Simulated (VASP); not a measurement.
# Mg2O (Cmmm) in VASP: notebook

Runs on Mg2O. Level: PBE. Tasks: single point, relaxation of cell and atoms.

Everything below comes from runs of VASP 6.6.1. Logs are shortened: lines on timing, memory, paths and dates and some standing lists are left out, and cuts for length are marked.

## 1. The cell of the first run

The structure is orthorhombic, space group Cmmm (No. 65). The conventional cell has a = 3.386 Å, b = 15.095 Å, c = 3.771 Å, α = 90.00°, β = 90.00°, γ = 90.00°. Mg (site symmetry mmm) has 4 O at 2.15 Å and 4 Mg at 2.53 Å within 2.8 Å. Within 3.1 Å of Mg (site symmetry mmm) lie 4 O at 2.30 Å and 8 Mg at 2.53 to 3.01 Å. Within 3.8 Å of Mg (site symmetry m2m) lie 4 O at 2.79 Å and 10 Mg at 3.01 to 3.77 Å. O (site symmetry m2m) has 8 Mg at 2.15 to 2.79 Å and 1 O at 2.64 Å within 2.8 Å.

The cell was built from a structure type or drawn by symmetry, and may not be a known phase.

## 2. Single point, PBE

INCAR

```
SYSTEM = Mg2O
ALGO = Normal
EDIFF = 1E-6
ENCUT = 600
GGA = PE
GGA_COMPAT = .False.
ISIF = 2
ISMEAR = 0
LASPH = .True.
LCHARG = .False.
LREAL = .False.
LWAVE = .False.
NBANDS = 19
NELM = 120
PREC = Accurate
SIGMA = 0.2
```

KPOINTS

```
k-points
0
Gamma
  5 5 4
  0 0 0
```

POSCAR

```
Mg2O
1.0
    1.6930033357     -7.5477369644      0.0000000000
    1.6930033357      7.5477369644      0.0000000000
    0.0000000000      0.0000000000      3.7710170849
Mg O
4 2
Direct
    0.0000000000      0.0000000000      0.0000000000
    0.5000000000      0.5000000000      0.5000000000
    0.8350095385      0.1649904615      0.5000000000
    0.1649904615      0.8350095385      0.5000000000
    0.5874510470      0.4125489530      0.0000000000
    0.4125489530      0.5874510470      0.0000000000
```

Potentials or basis: VASP PAW PBE potentials, release 64 (Mg, O).

Started as:

```sh
cat potpaw_PBE.64/Mg/POTCAR potpaw_PBE.64/O/POTCAR > POTCAR
mpirun -np 1 vasp_std > vasp.out
```

OUTCAR:

```text
SYSTEM = Mg2O
   EDIFF = 1E-6
   ENCUT = 600
   GGA = PE
   ISIF = 2
   ISMEAR = 0
   LASPH = .True.
   LREAL = .False.
   NELM = 120
   PREC = Accurate

 ion  position               nearest neighbor table
   1  0.000  0.000  0.000-   5 2.15   6 2.15   5 2.15   6 2.15   2 2.53   2 2.53   2 2.53   2 2.53
                             4 3.12   3 3.12   3 3.12   4 3.12
   2  0.500  0.500  0.500-   5 2.30   6 2.30   5 2.30   6 2.30   1 2.53   1 2.53   1 2.53   1 2.53
                             4 3.01   3 3.01   4 3.01   3 3.01
   3  0.835  0.165  0.500-   6 2.79   6 2.79   6 2.79   6 2.79   2 3.01   2 3.01   4 3.07   4 3.07
                             1 3.12   1 3.12
   4  0.165  0.835  0.500-   5 2.79   5 2.79   5 2.79   5 2.79   2 3.01   2 3.01   3 3.07   3 3.07
                             1 3.12   1 3.12
   5  0.587  0.413  0.000-   1 2.15   1 2.15   2 2.30   2 2.30   4 2.79   4 2.79   4 2.79   4 2.79

   6  0.413  0.587  0.000-   1 2.15   1 2.15   2 2.30   2 2.30   3 2.79   3 2.79   3 2.79   3 2.79

  LATTYP: Found a base centered orthorhombic cell.
 ALAT       =     3.3860066714
 B/A-ratio  =     4.4581937940
 C/A-ratio  =     1.1137063364

  Lattice vectors:

 A1 = (   1.6930033357,  -7.5477369644,   0.0000000000)
 A2 = (   1.6930033357,   7.5477369644,   0.0000000000)
 A3 = (   0.0000000000,   0.0000000000,   3.7710170849)

Analysis of symmetry for initial positions (statically):
=====================================================================
 Subroutine PRICEL returns:
 Original cell was already a primitive cell.

 Routine SETGRP: Setting up the symmetry group for a
 base centered orthorhombic supercell.

 Subroutine GETGRP returns: Found  8 space group operations
 (whereof  8 operations were pure point group operations)
 out of a pool of  8 trial point group operations.

The static configuration has the point symmetry D_2h.

Analysis of symmetry for dynamics (positions and initial velocities):
=====================================================================
 Subroutine PRICEL returns:
 Original cell was already a primitive cell.

 Routine SETGRP: Setting up the symmetry group for a
 base centered orthorhombic supercell.

 Subroutine GETGRP returns: Found  8 space group operations
 (whereof  8 operations were pure point group operations)
 out of a pool of  8 trial point group operations.

The dynamic configuration has the point symmetry D_2h.

 Subroutine INISYM returns: Found  8 space group operations
 (whereof  8 operations are pure point group operations),
 and found     1 'primitive' translations

----------------------------------------------------------------------------------------

                                     Primitive cell

  volume of cell :      96.3747

  direct lattice vectors                    reciprocal lattice vectors
     1.693003336 -7.547736964  0.000000000     0.295333145 -0.066245022  0.000000000
     1.693003336  7.547736964  0.000000000     0.295333145  0.066245022  0.000000000
     0.000000000  0.000000000  3.771017085     0.000000000  0.000000000  0.265180448

  length of vectors
     7.735282385  7.735282385  3.771017085     0.302671554  0.302671554  0.265180448

  position of ions in fractional coordinates (direct lattice)
     0.000000000  0.000000000  0.000000000
     0.500000000  0.500000000  0.500000000
     0.835009539  0.164990461  0.500000000
     0.164990461  0.835009539  0.500000000
     0.587451047  0.412548953  0.000000000
     0.412548953  0.587451047  0.000000000

  ion indices of the primitive-cell ions
   primitive index   ion index
                 1           1
                 2           2
                 3           3
                 4           4
                 5           5
                 6           6

----------------------------------------------------------------------------------------

 KPOINTS: k-points

Automatic generation of k-mesh.
 Grid dimensions read from file:
 generate k-points for:    5    5    4

 Generating k-lattice:

  Cartesian coordinates                     Fractional coordinates (reciprocal lattice)
     0.059066629 -0.013249004  0.000000000     0.200000000  0.000000000  0.000000000
     0.059066629  0.013249004  0.000000000     0.000000000  0.200000000  0.000000000
     0.000000000  0.000000000  0.066295112     0.000000000  0.000000000  0.250000000

  Length of vectors
     0.060534311  0.060534311  0.066295112

  Shift w.r.t. Gamma in fractional coordinates (k-lattice)
     0.000000000  0.000000000  0.000000000

 Subroutine IBZKPT returns following result:
 ===========================================

 Found     27 irreducible k-points:

 Following reciprocal coordinates:
            Coordinates               Weight
  0.000000  0.000000  0.000000      1.000000
  0.200000 -0.000000  0.000000      4.000000
  0.400000 -0.000000  0.000000      4.000000
  0.200000  0.200000  0.000000      2.000000
  0.400000  0.200000  0.000000      4.000000
 -0.400000  0.200000  0.000000      4.000000
[... 16 lines left out ...]
  0.400000  0.200000  0.500000      4.000000
 -0.400000  0.200000  0.500000      4.000000
 [... further k-points ...]
   k-points           NKPTS =     27   k-points in BZ     NKDIM =     27   number of bands    NBANDS=     19
   number of dos      NEDOS =    301   number of ions     NIONS =      6
   total plane-waves  NPLWV = 122880
   dimension x,y,z NGX =    64 NGY =   64 NGZ =   30
   dimension x,y,z NGXF=   128 NGYF=  128 NGZF=   60
   ions per type =               4   2
   NGX,Y,Z   is equivalent  to a cutoff of  13.75, 13.75, 13.23 a.u.
   NGXF,Y,Z  is equivalent  to a cutoff of  27.51, 27.51, 26.45 a.u.
 SYSTEM =  Mg2O
   PREC   = accura    normal or accurate (medium, high low for compatibility)
   ISTART =      0    job   : 0-new  1-cont  2-samecut
   ICHARG =      2    charge: 1-file 2-atom 10-const
   ISPIN  =      1    spin polarized calculation?
   LNONCOLLINEAR =      F non collinear calculations
   LSORBIT =      F    spin-orbit coupling
   LASPH  =      T    aspherical Exc in radial PAW
   ENCUT  =  600.0 eV  44.10 Ry    6.64 a.u.  15.45 15.45  7.53*2*pi/ulx,y,z
   NELM   =    120;   NELMIN=  2; NELMDL= -5     # of ELM steps
   EDIFF  = 0.1E-05   stopping-criterion for ELM
   LREAL  =      F    real-space projection
   EDIFFG = 0.1E-04   stopping-criterion for IOM
   NSW    =      0    number of steps for IOM
   IBRION =     -1    ionic relax: 0-MD 1-quasi-New 2-CG
   NFREE  =      0    steps in history (QN), initial steepest desc. (CG)
   ISIF   =      2    stress and relaxation
   ISYM   =      2    0-nonsym 1-usesym 2-fastsym
   POTIM  = 0.5000    time-step for ionic-motion
   TEBEG  =    0.0;   TEEND  =   0.0 temperature during run
   PSTRESS=    0.0 pullay stress
   NELECT =      20.0000    total number of electrons
   NUPDOWN=      -1.0000    fix difference up-down
   EMIN   =  10.00;   EMAX   =-10.00  energy-range for DOS
   EFERMI =   0.00;   METHOD = LEGACY
   ISMEAR =     0;   SIGMA  =   0.20  broadening in eV -4-tet -1-fermi 0-gaus
   EFERMI_NEDOS =   21; number of points for ismear=-14 and -15
   IALGO  =     38    algorithm
   IMIX   =      4    mixing-type and parameters
     AMIX     =   0.40;   BMIX     =  1.00
     AMIX_MAG =   1.60;   BMIX_MAG =  1.00
  volume/ion in A,a.u.               =      16.06       108.39
  Fermi-wavevector in a.u.,A,eV,Ry     =   0.969238  1.831594 12.781619  0.939422
  Thomas-Fermi vector in A             =   2.099274
   LORBIT       =      0    0 simple, 1 ext, 2 COOP (PROOUT), +10 PAW based schemes
   GGA     = PE    functional components
   LHFCALC =     F    Hartree Fock is set to
   AEXX    =    0.0000 exact exchange contribution
   IVDW    =     0    specifies the selected vdW correction
   LEPSILON=     F    determine dielectric tensor
   LRPA    =     F    only Hartree local field effects (RPA)
 non-spin polarized calculation
 Gauss-broadening in eV      SIGMA  =   0.20
  energy-cutoff  :      600.00
  volume of cell :       96.37
 maximum number of plane-waves:      3232
 NGX is ok and might be reduce to    64
   NGX = 31   NGY = 31   NGZ = 15

 number of electron      19.9999999 magnetization

 Free energy of the ion-electron system (eV)
  ---------------------------------------------------
  ext. energy  EPLUGINS =         0.00000000
  ---------------------------------------------------
  free energy    TOTEN  =       -21.42601740 eV

  energy without entropy =      -21.41105719  energy(sigma->0) =      -21.41853730

 E-fermi :   3.1755     XC(G=0):  -9.0338

 val. band max:        3.1737179705   @ k =  -0.2000   0.2000   0.5000
 cond. band min:       3.1848041810   @ k =   0.0000   0.0000   0.5000
 fundamental gap:      0.0110862106
 Fermi energy:         3.1755496443

 k-point     1 :       0.0000    0.0000    0.0000
  band No.  band energies     occupation
      1     -15.2947      2.00000
      2     -14.6349      2.00000
      3      -2.5555      2.00000
      4      -1.3044      2.00000
      5      -1.0301      2.00000
      6      -0.3939      2.00000
[... 11 lines left out ...]
     18      11.0205      0.00000
     19      11.0586      0.00000

 k-point     2 :       0.2000   -0.0000    0.0000
  band No.  band energies     occupation
      1     -15.2077      2.00000
      2     -14.5868      2.00000
      3      -2.3332      2.00000
      4      -2.0686      2.00000
      5      -0.9333      2.00000
      6      -0.9088      2.00000
[... 11 lines left out ...]
     18      10.1742      0.00000
     19      11.0104      0.00000

 k-point     3 :       0.4000   -0.0000    0.0000
  band No.  band energies     occupation
      1     -15.0608      2.00000
      2     -14.5067      2.00000
      3      -3.0789      2.00000
      4      -1.8275      2.00000
      5      -1.6464      2.00000
      6      -0.6952      2.00000
[... 434 lines left out ...]
      1     -14.9492      2.00000
      2     -14.4504      2.00000
      3      -2.3473      2.00000
      4      -2.1377      2.00000
      5      -1.3234      2.00000
      6      -1.3100      2.00000
[... 11 lines left out ...]
     18       9.2803      0.00000
     19      10.1733      0.00000

 k-point    24 :      -0.4000    0.2000    0.5000
  band No.  band energies     occupation
      1     -15.0767      2.00000
      2     -14.5197      2.00000
      3      -3.1812      2.00000
      4      -1.8868      2.00000
      5      -1.6029      2.00000
      6      -1.0954      2.00000
[... 11 lines left out ...]
     18      10.4107      0.00000
     19      10.6659      0.00000

 [... further k-points ...]
[... 5 lines left out ...]
  --------------------------------------------------------------------------------------
  -------------------------------------------------------------------------------------
  Total       -0.2691095     -0.0323811     -0.3812632     -0.0000000      0.0000000      0.0000000
  in kB       -4.4737995     -0.5383179     -6.3382936     -0.0000000      0.0000000      0.0000000
  external PRESSURE =      -3.7834704 kB  Pullay stress =       0.0000000 kB

 VOLUME and BASIS-vectors are now :
 -----------------------------------------------------------------------------
  energy-cutoff  :      600.00
  volume of cell :       96.37
      direct lattice vectors                 reciprocal lattice vectors
     1.693003336 -7.547736964  0.000000000     0.295333145 -0.066245022  0.000000000
     1.693003336  7.547736964  0.000000000     0.295333145  0.066245022  0.000000000
     0.000000000  0.000000000  3.771017085     0.000000000  0.000000000  0.265180448

 POSITION                                       TOTAL-FORCE (eV/Angst)
 -----------------------------------------------------------------------------------
      0.00000      0.00000      0.00000         0.000000      0.000000     -0.000000
      1.69300      0.00000      1.88551         0.000000      0.000000     -0.000000
      1.69300     -5.05713      1.88551         0.000000     -0.000298     -0.000000
      1.69300      5.05713      1.88551         0.000000      0.000298     -0.000000
      1.69300     -1.32012      0.00000         0.000000     -0.000808      0.000000
      1.69300      1.32012      0.00000         0.000000      0.000808      0.000000
 -----------------------------------------------------------------------------------
    total drift:                               -0.000000     -0.000000     -0.000000

  FREE ENERGIE OF THE ION-ELECTRON SYSTEM (eV)
  ---------------------------------------------------
  free  energy   TOTEN  =       -21.4260174049 eV

  energy  without entropy=      -21.4110571856  energy(sigma->0) =      -21.41853730
```

It took 41 s on 1 thread of Intel Xeon 6975P-C (Granite Rapids), shared host; peak memory 0.35 GiB.

Results:

| Item | Value |
| --- | --- |
| Free energy | -21.4260 eV |
| Pressure | -0.4 GPa |
| Band gap on the k mesh | zero (bands 10 and 11 overlap by 0.78 eV) |

Stress tensor (GPa, compression positive):
```
-0.45  0.00  0.00
 0.00 -0.05  0.00
 0.00  0.00 -0.63
```

Caveat: the k points lie up to 0.42 Å⁻¹ apart, too coarse for converged energies and pressures of a metal; semilocal functionals underestimate gaps, so a narrow gap can read as zero.

## 3. Relaxation of cell and atoms, PBE

INCAR

```
SYSTEM = Mg2O
PREC = Accurate
ENCUT = 600
EDIFF = 1E-7
ISMEAR = 0
SIGMA = 0.2
LREAL = .FALSE.
LASPH = .TRUE.
NELM = 120
ALGO = Normal
ISIF = 3
LWAVE = .FALSE.
LCHARG = .FALSE.
GGA = PE
IBRION = 2
NSW = 36
EDIFFG = -0.08
GGA_COMPAT = .FALSE.
NELMIN = 4
```

KPOINTS

```
Automatic mesh
0
G
  5 5 6
  0 0 0
```

POSCAR

```
Mg2O
1.0
    2.6091509200     -2.7527646900      0.0000000000
    2.6091509200      2.7527646900      0.0000000000
    0.0000000000      0.0000000000      3.3031906900
Mg O
2 1
Direct
    0.2855234700      0.2855234700      0.5000000000
    0.7144765300      0.7144765300      0.5000000000
    0.0000000000      0.0000000000      0.0000000000
```

Potentials or basis: VASP PAW PBE potentials, release 64 (Mg, O).

Started as:

```sh
cat potpaw_PBE.64/Mg/POTCAR potpaw_PBE.64/O/POTCAR > POTCAR
mpirun -np 1 vasp_std > vasp.out
```

OUTCAR:

```text
SYSTEM = Mg2O
   PREC = Accurate
   ENCUT = 600
   EDIFF = 1E-7
   ISMEAR = 0
   LREAL = .FALSE.
   LASPH = .TRUE.
   NELM = 120
   ISIF = 3
   GGA = PE
   IBRION = 2
   NSW = 36
   EDIFFG = -0.08
   NELMIN = 4

 ion  position               nearest neighbor table
   1  0.286  0.286  0.500-   3 2.22   3 2.22   2 2.24   2 2.78   2 2.78   2 2.98
   2  0.714  0.714  0.500-   3 2.22   3 2.22   1 2.24   1 2.78   1 2.78   1 2.98
   3  0.000  0.000  0.000-   1 2.22   2 2.22   1 2.22   2 2.22

  LATTYP: Found a base centered orthorhombic cell.
 ALAT       =     5.2183018400
 B/A-ratio  =     1.0550423392
 C/A-ratio  =     0.6330010780

  Lattice vectors:

 A1 = (   2.6091509200,  -2.7527646900,   0.0000000000)
 A2 = (   2.6091509200,   2.7527646900,   0.0000000000)
 A3 = (   0.0000000000,   0.0000000000,   3.3031906900)

[... 380 lines left out ...]
 Fermi energy:         2.3948864960

 k-point     1 :       0.0000    0.0000    0.0000
  band No.  band energies     occupation
      1     -16.7585      2.00000
      2      -3.1445      2.00000
      3      -1.9448      2.00000
      4      -1.7917      2.00000
      5      -1.4444      2.00000
      6       4.1886      0.00000
      7       5.7730      0.00000
      8       6.0080      0.00000
      9       7.3285      0.00000
[... 265 lines left out ...]
 k-point    24 :      -0.4000    0.2000    0.3333
  band No.  band energies     occupation
      1     -16.4025      2.00000
      2      -3.5683      2.00000
      3      -2.9106      2.00000
      4      -1.6417      2.00000
      5       1.2752      2.00000
      6       3.9641      0.00000
      7       5.2809      0.00000
      8       6.6829      0.00000
      9       9.1269      0.00000

 [... further k-points ...]

------------------------ aborting loop because EDIFF is reached ----------------------------------------

  FORCE on cell =-STRESS in cart. coord.  units (eV):
  Direction    XX          YY          ZZ          XY          YZ          ZX
  --------------------------------------------------------------------------------------
  -------------------------------------------------------------------------------------
  Total       -0.0710042     -0.0474737      0.0291409      0.0000000      0.0000000      0.0000000
  in kB       -1.9229465     -1.2856905      0.7891984      0.0000000      0.0000000      0.0000000
  external PRESSURE =      -0.8064796 kB  Pullay stress =       0.0000000 kB
[... 18 lines left out ...]
  FREE ENERGIE OF THE ION-ELECTRON SYSTEM (eV)
  ---------------------------------------------------
  free  energy   TOTEN  =       -11.7753537563 eV

  energy  without entropy=      -11.7542037661  energy(sigma->0) =      -11.76477876

 reached required accuracy - stopping structural energy minimisation
```

CONTCAR:

```text
Mg2O
   1.00000000000000
     2.8235161560284090   -3.5771963194535745    0.0000000000000000
     2.8235161560284090    3.5771963194535745    0.0000000000000000
     0.0000000000000000    0.0000000000000000    2.9286285443538933
  Mg              O
     2     1
Direct
     0.2401156585435429    0.2401156585435429    0.5000000000000000
     0.7598843414564571    0.7598843414564571    0.5000000000000000
     0.0000000000000000    0.0000000000000000    0.0000000000000000

  0.00000000E+00  0.00000000E+00  0.00000000E+00
  0.00000000E+00  0.00000000E+00  0.00000000E+00
  0.00000000E+00  0.00000000E+00  0.00000000E+00
```

Run time: 53 s. Hardware: 1 thread of Intel Xeon 6975P-C (Granite Rapids), shared host; peak memory 0.18 GiB.

Results:

| Quantity | Value |
| --- | --- |
| Free energy | -11.7754 eV |
| Relaxed volume | 19.72 Å³/atom |
| Relaxed cell | a = 4.557 Å, b = 4.557 Å, c = 2.929 Å, α = 90.00°, β = 90.00°, γ = 103.43° |
| Space group after relaxing (to 0.1 Å) | Cmmm (No. 65) |
| Energy gained by relaxing | 682.4 meV/atom |
| Ionic steps | 10 |
| Pressure after relaxing | -0.1 GPa |
| Largest force after relaxing | 0.013 eV/Å |
| Band gap on the k mesh | zero (bands 5 and 6 overlap by 1.65 eV) |

Forces in eV/Å, atoms in the order of the input:
```
Mg   0.013  0.000  0.000
Mg  -0.013  0.000  0.000
O    0.000  0.000  0.000
```

Step by step:
```csv
step,energy change (eV),largest force (eV/Å),pressure (GPa),volume (Å³)
1,0.0000,4.9589,5.46,47.45
2,-1.7156,0.1720,2.11,50.79
3,-1.7349,0.2885,3.30,51.25
4,-1.9065,0.4355,1.79,54.17
5,-1.9989,0.6243,0.56,57.99
6,-2.0026,0.6736,0.32,58.96
7,-2.0357,0.2151,-1.83,60.58
8,-2.0390,0.0207,-1.37,60.21
9,-2.0454,0.0317,0.57,58.67
10,-2.0472,0.0134,-0.08,59.16
```

Final structure:
```
CELL_PARAMETERS angstrom
2.82352 -3.57720 0.00000
2.82352 3.57720 0.00000
0.00000 0.00000 2.92863
ATOMIC_POSITIONS crystal
Mg 0.24012 0.24012 0.50000
Mg 0.75988 0.75988 0.50000
O 0.00000 0.00000 0.00000
```

Caveat: the volume moved by over 15 % at a fixed basis, so the end points are rough.
